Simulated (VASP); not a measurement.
Cd:

```
Cd
1.0
     2.97887    0.00000    0.00000
    -1.48944    2.57978    0.00000
     0.00000    0.00000    5.61765
Cd
2
Direct
  0.33333 0.66667 0.25000
  0.66667 0.33333 0.75000
```

- Program: VASP 6.6.1
- Task: relaxation of cell and atoms
- Functional: PBEsol
- Potentials or basis: VASP PAW PBE potentials, release 64 (Cd)
- Cutoff: 500 eV
- k mesh: 9 × 9 × 4
- Occupations: gaussian, width 0.1 eV
- Spin: no spin polarisation

At the start: pressure -0.7 GPa; volume 21.59 Å³/atom.

Problem. How do energy, volume and symmetry change on relaxing?

Solution. Over 14 steps the energy falls by 14.7 meV/atom and the volume is 21.64 Å³/atom (+0.3 %); space group P6_3/mmc (No. 194, to 0.1 Å) before and after.

Step by step:
```tsv
step	energy change (eV)	largest force (eV/Å)	pressure (GPa)	volume (Å³)
1	0.0000	0.0000	-0.73	43.17
2	-0.0048	0.0000	0.07	42.56
3	-0.0069	0.0000	2.62	41.20
4	-0.0082	0.0000	1.07	41.96
5	-0.0085	0.0000	2.08	41.45
6	-0.0088	0.0000	1.59	41.69
7	-0.0103	0.0000	1.79	41.62
8	-0.0125	0.0000	2.41	41.41
9	-0.0153	0.0000	2.19	41.56
10	-0.0222	0.0000	1.59	42.01
11	-0.0289	0.0000	0.52	42.91
12	-0.0293	0.0000	0.25	43.18
13	-0.0293	0.0000	0.15	43.26
14	-0.0294	0.0000	0.08	43.29
```

Final structure:
```
Cd
1.0
     2.91103    0.00000    0.00000
    -1.45552    2.52103    0.00000
     0.00000    0.00000    5.89818
Cd
2
Cartesian
  0.0000 1.6807 1.4745
  1.4555 0.8403 4.4236
```

Caveat: the PAW data sets were made with another functional, which shifts forces and pressure a little.

Time and hardware: the PBEsol cell relaxation behind this (2 atoms in its input) took 2.9 min on one MPI rank of Intel Xeon 8481C. Command: `mpirun -np 1 vasp_std > vasp.out`. The host was shared with other jobs.
